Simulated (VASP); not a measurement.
Wanted: the native input for a VASP 6.6.1 run.

```
Task                   : single point
Functional             : PBEsol
Potentials or basis    : VASP PAW PBE potentials, release 64 (Li_sv)
Cutoff                 : 750 eV
k mesh                 : 13 × 13 × 7
Occupations            : methfessel-paxton, width 0.2 eV
Spin                   : no spin polarisation
Dipole correction      : no
Further INCAR settings : ALGO = Normal; EDIFF = 1e-06; NBANDS = 10
```

The structure of Li lies in POSCAR:

```
Li
1.0
    3.0798900000      0.0000000000      0.0000000000
   -1.5399450000      2.6672629500      0.0000000000
    0.0000000000      0.0000000000      5.0930000000
Li
2
Direct
    0.3333333333      0.6666666667      0.2500000000
    0.6666666667      0.3333333333      0.7500000000
```

This isn't the form of Li at room conditions, which is bcc.

The input as run:

INCAR

```
PREC = Accurate
ENCUT = 750
EDIFF = 1E-6
ISMEAR = 1
SIGMA = 0.2
LREAL = False
LASPH = True
NELM = 120
ALGO = Normal
ISIF = 2
LWAVE = False
LCHARG = False
GGA = PS
NBANDS = 10
GGA_COMPAT = False
```

KPOINTS

```
regular mesh
0
Gamma
  13 13 7
```

Potentials or basis: VASP PAW PBE potentials, release 64 (Li_sv).

The run is started by

```sh
$ cat potpaw_PBE.64/Li_sv/POTCAR > POTCAR
$ mpirun -np 1 vasp_std > vasp.out
```

Results of the run:

```yaml
Pressure: -0.6 GPa
Band_gap_on_the_k_mesh: zero (bands 3 and 4 overlap by 3.74 eV)
```

Caveat: the PAW data sets were made with another functional, which shifts forces and pressure a little.

Wall time 24 s on 1 thread of Intel Xeon 8481C (shared host), peak memory 0.2 GiB.
